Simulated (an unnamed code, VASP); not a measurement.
InPd: VASP beside the unnamed code

```xyz
2
Lattice="3.4209 0.0000 0.0000 0.0000 3.4209 0.0000 0.0000 0.0000 3.0739" Properties=species:S:1:pos:R:3 pbc="T T T"
In   -0.0553    0.0000    0.0000
Pd    1.7701    1.7105    1.5369
```

Change from the starting cell: mode 4 frozen in at -0.058 Å, strain +e along z and -e/2 along x and y -0.0700.

Alike in both runs: task single point; functional PBE; k mesh 14 × 14 × 14; occupations gaussian, width 0.15 eV; no spin polarisation.

```csv
,VASP,unnamed code
version,VASP 6.6.1,unnamed code
potentials or method,"VASP PAW PBE potentials, release 64 (In_d, Pd)","scalar-relativistic, plane waves, PAW"
plane-wave cutoff (eV),520,420
valence electrons in the cell,23,31
```

|  | VASP | unnamed code | unnamed code less VASP |
| --- | --- | --- | --- |
| gap on the k mesh at the Fermi level (eV) | none | none | - |
| pressure (GPa) | 1.3 | 1.3 | +0.01 |
| traceless stress, the component that is largest in VASP (GPa) | 2.88 | 2.88 | +0.002 |
| rms of the force components (eV/Å) | 0.251 | 0.248 | -0.0038 |

Atom by atom the forces differ by 0.004 eV/Å (rms over components). A gap of «none» marks a metal or a gap that the smearing closes. With one functional, cell and mesh, what is left measures potentials, basis and numerics. VASP's potentials hold 23 valence electrons a cell and the unnamed code's 31, so a difference there can come from the potentials and not from the codes.

Time and hardware:

|  | VASP | unnamed code |
| --- | --- | --- |
| wall time | not given | 14 s |
| run on | 1 core | 1 thread |
| processor | Intel Xeon 6975P-C (Granite Rapids) | Intel Xeon 6975P-C (Granite Rapids) |
| launch command | `mpirun -np 1 vasp_std > vasp.out` | `dft run input.yaml --threads 1 --pin off --max-ram 2048MiB --backend cpu --events-out ev --progress --plain --runs-dir out` |

Each run was timed once on a shared host, so it is rough. A time includes anything else that the run computed. The unnamed code was a development build. These times show the scale of the cost.
